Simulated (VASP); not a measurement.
# Cs2NaInAs6 (Fm-3m) in VASP: single point with PBE

Aim: the single point of Cs2NaInAs6 with PBE.

Everything below comes from runs of VASP 6.6.1. Logs are shortened: lines on timing, memory, paths and dates and some standing lists are left out, and cuts for length are marked.

## (1) The cell of the first run

The structure is cubic, space group Fm-3m (No. 225). Conventional cell: a = 9.618 Å, b = 9.618 Å, c = 9.618 Å, α = 90.00°, β = 90.00°, γ = 90.00°. Cs (site symmetry -43m) has 12 As at 3.41 Å and 4 In at 4.16 Å and 4 Na at 4.16 Å within 4.5 Å. Within 2.9 Å of In (site symmetry m-3m) lie 6 As at 2.20 Å. Within 3.4 Å of Na (site symmetry m-3m) lie 6 As at 2.61 Å. As (site symmetry 4mm) has 1 In at 2.20 Å and 1 Na at 2.61 Å within 2.9 Å.

## (2) Single point, PBE

File POSCAR:

```
Cs2NaInAs6
1.0
    0.0000000000      4.8091480000      4.8091480000
    4.8091480000      0.0000000000      4.8091480000
    4.8091480000      4.8091480000      0.0000000000
Cs In Na As
2 1 1 6
Direct
    0.2500000000      0.2500000000      0.2500000000
    0.7500000000      0.7500000000      0.7500000000
    0.0000000000      0.0000000000      0.0000000000
    0.5000000000      0.5000000000      0.5000000000
    0.7710000000      0.2290000000      0.2290000000
    0.2290000000      0.7710000000      0.2290000000
    0.2290000000      0.7710000000      0.7710000000
    0.7710000000      0.2290000000      0.7710000000
    0.2290000000      0.2290000000      0.7710000000
    0.7710000000      0.7710000000      0.2290000000
```

File INCAR.step1:

```
ALGO     = Normal         # electronic algorithm
EDIFF    = 1E-6           # SCF threshold, eV
ENCUT    = 400            # plane-wave cutoff, eV
GGA      = PE             # functional
GGA_COMPAT= False        
ISIF     = 2              # what is computed and relaxed
ISMEAR   = -1             # smearing method
LASPH    = True           # aspherical terms in the spheres
LCHARG   = True           # write CHGCAR
LORBIT   = 11             # projections on sites
LREAL    = False          # projectors in reciprocal space
LWAVE    = False          # write WAVECAR
NBANDS   = 45             # bands
NEDOS    = 2001           # points of the DOS
NELM     = 120            # most SCF steps
PREC     = Accurate       # precision mode
SIGMA    = 0.1            # smearing width, eV
```

File KPOINTS.step1:

```
k-points
0
Gamma
  6 6 6
```

File INCAR.step2:

```
ALGO     = Normal         # electronic algorithm
EDIFF    = 1E-6           # SCF threshold, eV
ENCUT    = 400            # plane-wave cutoff, eV
GGA      = PE             # functional
GGA_COMPAT= False        
ICHARG   = 11             # starting density
ISIF     = 2              # what is computed and relaxed
ISMEAR   = -5             # smearing method
LASPH    = True           # aspherical terms in the spheres
LCHARG   = False          # write CHGCAR
LORBIT   = 11             # projections on sites
LREAL    = False          # projectors in reciprocal space
LWAVE    = False          # write WAVECAR
NEDOS    = 2001           # points of the DOS
NELM     = 120            # most SCF steps
PREC     = Accurate       # precision mode
SIGMA    = 0.1            # smearing width, eV
```

File KPOINTS.step2:

```
k-points
0
Gamma
  9 9 9
```

Potentials or basis: VASP PAW PBE potentials, release 64 (Cs_sv, In_d, Na_pv, As).

Launch:

```sh
cat potpaw_PBE.64/Cs_sv/POTCAR potpaw_PBE.64/In_d/POTCAR potpaw_PBE.64/Na_pv/POTCAR potpaw_PBE.64/As/POTCAR > POTCAR
cp INCAR.step1 INCAR
cp KPOINTS.step1 KPOINTS
mpirun -np 1 vasp_std > vasp.out
cp INCAR.step2 INCAR
cp KPOINTS.step2 KPOINTS
mpirun -np 1 vasp_std > vasp.out
```

OUTCAR:

```text
EDIFF = 1E-6
   ENCUT = 400
   GGA = PE
   ICHARG = 11
   ISIF = 2
   ISMEAR = -5
   LASPH = True
   LORBIT = 11
   LREAL = False
   NELM = 120
   PREC = Accurate

 ion  position               nearest neighbor table
   1  0.250  0.250  0.250-
   2  0.750  0.750  0.750-
   3  0.000  0.000  0.000-   5 2.20   6 2.20   7 2.20   8 2.20   9 2.20  10 2.20
   4  0.500  0.500  0.500-   5 2.61   6 2.61   7 2.61   8 2.61   9 2.61  10 2.61
   5  0.771  0.229  0.229-   3 2.20   4 2.61
   6  0.229  0.771  0.229-   3 2.20   4 2.61
   7  0.229  0.771  0.771-   3 2.20   4 2.61
   8  0.771  0.229  0.771-   3 2.20   4 2.61
   9  0.229  0.229  0.771-   3 2.20   4 2.61
  10  0.771  0.771  0.229-   3 2.20   4 2.61

  LATTYP: Found a face centered cubic cell.
 ALAT       =     9.6182960000

  Lattice vectors:

 A1 = (   0.0000000000,   4.8091480000,   4.8091480000)
 A2 = (   4.8091480000,   0.0000000000,   4.8091480000)
 A3 = (   4.8091480000,   4.8091480000,   0.0000000000)

Analysis of symmetry for initial positions (statically):
=====================================================================
 Subroutine PRICEL returns:
 Original cell was already a primitive cell.

 Routine SETGRP: Setting up the symmetry group for a
 face centered cubic supercell.

 Subroutine GETGRP returns: Found 48 space group operations
 (whereof 48 operations were pure point group operations)
 out of a pool of 48 trial point group operations.

The static configuration has the point symmetry O_h .

Analysis of symmetry for dynamics (positions and initial velocities):
=====================================================================
 Subroutine PRICEL returns:
 Original cell was already a primitive cell.

 Routine SETGRP: Setting up the symmetry group for a
 face centered cubic supercell.

 Subroutine GETGRP returns: Found 48 space group operations
 (whereof 48 operations were pure point group operations)
 out of a pool of 48 trial point group operations.

The dynamic configuration has the point symmetry O_h .

 Subroutine INISYM returns: Found 48 space group operations
 (whereof 48 operations are pure point group operations),
 and found     1 'primitive' translations

----------------------------------------------------------------------------------------

                                     Primitive cell

  volume of cell :     222.4510

  direct lattice vectors                    reciprocal lattice vectors
     0.000000000  4.809148000  4.809148000    -0.103968520  0.103968520  0.103968520
     4.809148000  0.000000000  4.809148000     0.103968520 -0.103968520  0.103968520
     4.809148000  4.809148000  0.000000000     0.103968520  0.103968520 -0.103968520

  length of vectors
     6.801162325  6.801162325  6.801162325     0.180078759  0.180078759  0.180078759

  position of ions in fractional coordinates (direct lattice)
     0.250000000  0.250000000  0.250000000
     0.750000000  0.750000000  0.750000000
     0.000000000  0.000000000  0.000000000
     0.500000000  0.500000000  0.500000000
     0.771000000  0.229000000  0.229000000
     0.229000000  0.771000000  0.229000000
     0.229000000  0.771000000  0.771000000
     0.771000000  0.229000000  0.771000000
     0.229000000  0.229000000  0.771000000
     0.771000000  0.771000000  0.229000000

  ion indices of the primitive-cell ions
   primitive index   ion index
                 1           1
                 2           2
                 3           3
                 4           4
                 5           5
                 6           6
                 7           7
                 8           8
                 9           9
                10          10

----------------------------------------------------------------------------------------

 KPOINTS: k-points

Automatic generation of k-mesh.
 Grid dimensions read from file:
 generate k-points for:    9    9    9

 Generating k-lattice:

  Cartesian coordinates                     Fractional coordinates (reciprocal lattice)
    -0.011552058  0.011552058  0.011552058     0.111111111  0.000000000  0.000000000
     0.011552058 -0.011552058  0.011552058     0.000000000  0.111111111  0.000000000
     0.011552058  0.011552058 -0.011552058     0.000000000  0.000000000  0.111111111

  Length of vectors
     0.020008751  0.020008751  0.020008751

  Shift w.r.t. Gamma in fractional coordinates (k-lattice)
     0.000000000  0.000000000  0.000000000

 TETIRR: Found    115 inequivalent tetrahedra from     4374

 Subroutine IBZKPT returns following result:
 ===========================================

 Found     35 irreducible k-points:

 Following reciprocal coordinates:
            Coordinates               Weight
  0.000000  0.000000  0.000000      1.000000
  0.111111  0.000000  0.000000      8.000000
  0.222222  0.000000  0.000000      8.000000
  0.333333  0.000000  0.000000      8.000000
  0.444444  0.000000  0.000000      8.000000
  0.111111  0.111111  0.000000      6.000000
[... 16 lines left out ...]
 -0.333333  0.333333  0.000000     12.000000
  0.444444  0.444444  0.000000      6.000000
 [... further k-points ...]
   k-points           NKPTS =     35   k-points in BZ     NKDIM =     35   number of bands    NBANDS=     40
   number of dos      NEDOS =   2001   number of ions     NIONS =     10
   total plane-waves  NPLWV = 110592
   dimension x,y,z NGX =    48 NGY =   48 NGZ =   48
   dimension x,y,z NGXF=    96 NGYF=   96 NGZF=   96
   ions per type =               2   1   1   6
   NGX,Y,Z   is equivalent  to a cutoff of  11.73, 11.73, 11.73 a.u.
   NGXF,Y,Z  is equivalent  to a cutoff of  23.47, 23.47, 23.47 a.u.
 SYSTEM =  unknown system
   PREC   = accura    normal or accurate (medium, high low for compatibility)
   ISTART =      0    job   : 0-new  1-cont  2-samecut
   ICHARG =     11    charge: 1-file 2-atom 10-const
   ISPIN  =      1    spin polarized calculation?
   LNONCOLLINEAR =      F non collinear calculations
   LSORBIT =      F    spin-orbit coupling
   LASPH  =      T    aspherical Exc in radial PAW
   ENCUT  =  400.0 eV  29.40 Ry    5.42 a.u.  11.09 11.09 11.09*2*pi/ulx,y,z
   NELM   =    120;   NELMIN=  2; NELMDL=  0     # of ELM steps
   EDIFF  = 0.1E-05   stopping-criterion for ELM
   LREAL  =      F    real-space projection
   EDIFFG = 0.1E-04   stopping-criterion for IOM
   NSW    =      0    number of steps for IOM
   IBRION =     -1    ionic relax: 0-MD 1-quasi-New 2-CG
   NFREE  =      0    steps in history (QN), initial steepest desc. (CG)
   ISIF   =      2    stress and relaxation
   ISYM   =      2    0-nonsym 1-usesym 2-fastsym
   POTIM  = 0.5000    time-step for ionic-motion
   TEBEG  =    0.0;   TEEND  =   0.0 temperature during run
   PSTRESS=    0.0 pullay stress
   NELECT =      68.0000    total number of electrons
   NUPDOWN=      -1.0000    fix difference up-down
   EMIN   =  10.00;   EMAX   =-10.00  energy-range for DOS
   EFERMI =   0.00;   METHOD = LEGACY
   ISMEAR =    -5;   SIGMA  =   0.10  broadening in eV -4-tet -1-fermi 0-gaus
   EFERMI_NEDOS =   21; number of points for ismear=-14 and -15
   IALGO  =     38    algorithm
   IMIX   =      4    mixing-type and parameters
     AMIX     =   0.40;   BMIX     =  1.00
     AMIX_MAG =   1.60;   BMIX_MAG =  1.00
  volume/ion in A,a.u.               =      22.25       150.12
  Fermi-wavevector in a.u.,A,eV,Ry     =   1.102807  2.084004 16.547189  1.216184
  Thomas-Fermi vector in A             =   2.239256
   LORBIT       =     11    0 simple, 1 ext, 2 COOP (PROOUT), +10 PAW based schemes
   GGA     = PE    functional components
   LHFCALC =     F    Hartree Fock is set to
   AEXX    =    0.0000 exact exchange contribution
   IVDW    =     0    specifies the selected vdW correction
   LEPSILON=     F    determine dielectric tensor
   LRPA    =     F    only Hartree local field effects (RPA)
 non-spin polarized calculation
 Fermi weights with tetrahedron method with Bloechl corrections
  energy-cutoff  :      400.00
  volume of cell :      222.45
 maximum number of plane-waves:      4059
 NGX is ok and might be reduce to    48

 number of electron      67.9999987 magnetization

 Free energy of the ion-electron system (eV)
  ---------------------------------------------------
  ext. energy  EPLUGINS =         0.00000000
  ---------------------------------------------------
  free energy    TOTEN  =       -20.11021876 eV

  energy without entropy =      -20.11021876  energy(sigma->0) =      -20.11021876

 E-fermi :   5.1112     XC(G=0): -10.1282

 val. band max:        5.1402062786   @ k =  -0.3333   0.2222   0.0000
 cond. band min:       5.1402480323   @ k =  -0.2222   0.2222   0.0000
 fundamental gap:      0.0000417537
 Fermi energy:         5.1111605313

 k-point     1 :       0.0000    0.0000    0.0000
  band No.  band energies     occupation
      1     -18.7270      2.00000
      2     -18.7270      2.00000
      3     -18.7270      2.00000
      4     -15.8481      2.00000
      5     -15.7601      2.00000
      6     -12.4572      2.00000
[... 32 lines left out ...]
     39       7.2840      0.00000
     40       7.2841      0.00000

 k-point     2 :       0.1111    0.0000    0.0000
  band No.  band energies     occupation
      1     -18.7271      2.00000
      2     -18.7270      2.00000
      3     -18.7270      2.00000
      4     -15.8447      2.00000
      5     -15.7622      2.00000
      6     -12.4573      2.00000
[... 32 lines left out ...]
     39       7.1525      0.00000
     40       7.1871      0.00000

 k-point     3 :       0.2222    0.0000    0.0000
  band No.  band energies     occupation
      1     -18.7272      2.00000
      2     -18.7270      2.00000
      3     -18.7270      2.00000
      4     -15.8353      2.00000
      5     -15.7684      2.00000
      6     -12.4576      2.00000
[... 853 lines left out ...]
  band No.  band energies     occupation
      1     -18.7273      2.00000
      2     -18.7272      2.00000
      3     -18.7270      2.00000
      4     -15.7974      2.00000
      5     -15.7969      2.00000
      6     -12.4601      2.00000
[... 32 lines left out ...]
     39       5.7597      0.00000
     40       7.0049      0.00000

 k-point    24 :       0.4444    0.4444    0.0000
  band No.  band energies     occupation
      1     -18.7274      2.00000
      2     -18.7272      2.00000
      3     -18.7272      2.00000
      4     -15.8112      2.00000
      5     -15.7824      2.00000
      6     -12.4621      2.00000
[... 32 lines left out ...]
     39       6.7904      0.00000
     40       7.0507      0.00000

 [... further k-points ...]
[... 5 lines left out ...]
  --------------------------------------------------------------------------------------
  -------------------------------------------------------------------------------------
  Total       44.2061326     44.2061326     44.2061326     -0.0000000     -0.0000000      0.0000000
  in kB      318.3894590    318.3894590    318.3894590     -0.0000000     -0.0000000      0.0000000
  external PRESSURE =     318.3894590 kB  Pullay stress =       0.0000000 kB

 VOLUME and BASIS-vectors are now :
 -----------------------------------------------------------------------------
  energy-cutoff  :      400.00
  volume of cell :      222.45
      direct lattice vectors                 reciprocal lattice vectors
     0.000000000  4.809148000  4.809148000    -0.103968520  0.103968520  0.103968520
     4.809148000  0.000000000  4.809148000     0.103968520 -0.103968520  0.103968520
     4.809148000  4.809148000  0.000000000     0.103968520  0.103968520 -0.103968520

 POSITION                                       TOTAL-FORCE (eV/Angst)
 -----------------------------------------------------------------------------------
      2.40457      2.40457      2.40457         0.000000      0.000000     -0.000000
      7.21372      7.21372      7.21372        -0.000000     -0.000000     -0.000000
      0.00000      0.00000      0.00000         0.000000     -0.000000     -0.000000
      4.80915      4.80915      4.80915         0.000000     -0.000000     -0.000000
      2.20259      4.80915      4.80915         6.490798     -0.000000     -0.000000
      4.80915      2.20259      4.80915         0.000000      6.490798     -0.000000
      7.41571      4.80915      4.80915        -6.490798     -0.000000     -0.000000
      4.80915      7.41571      4.80915         0.000000     -6.490798     -0.000000
      4.80915      4.80915      2.20259         0.000000     -0.000000      6.490798
      4.80915      4.80915      7.41571         0.000000     -0.000000     -6.490798
 -----------------------------------------------------------------------------------
    total drift:                               -0.000000     -0.000000     -0.000000

  FREE ENERGIE OF THE ION-ELECTRON SYSTEM (eV)
  ---------------------------------------------------
  free  energy   TOTEN  =       -20.1102187601 eV

  energy  without entropy=      -20.1102187601  energy(sigma->0) =      -20.11021876

 total charge

# of ion       s       p       d       tot
------------------------------------------
    1        1.858   4.663   0.124   6.645
    2        1.858   4.663   0.124   6.645
    3        1.035   1.652  10.184  12.871
    4        0.123   6.041   0.000   6.164
    5        1.313   1.472   0.039   2.824
    6        1.313   1.472   0.039   2.824
    7        1.313   1.472   0.039   2.824
    8        1.313   1.472   0.039   2.824
    9        1.313   1.472   0.039   2.824
   10        1.313   1.472   0.039   2.824
--------------------------------------------------
tot         12.750  25.855  10.666  49.271
```

It took 5.6 min on 1 thread of Intel Xeon 8481C, shared host; peak memory 0.43 GiB.

What came out:

```yaml
Valence_electrons_inside_the_program's_atomic_spheres: Cs 6.64; In 12.87; Na 6.16; As 2.82
```

Caveat: spin-orbit coupling is left out, which moves the levels of the heavy elements.
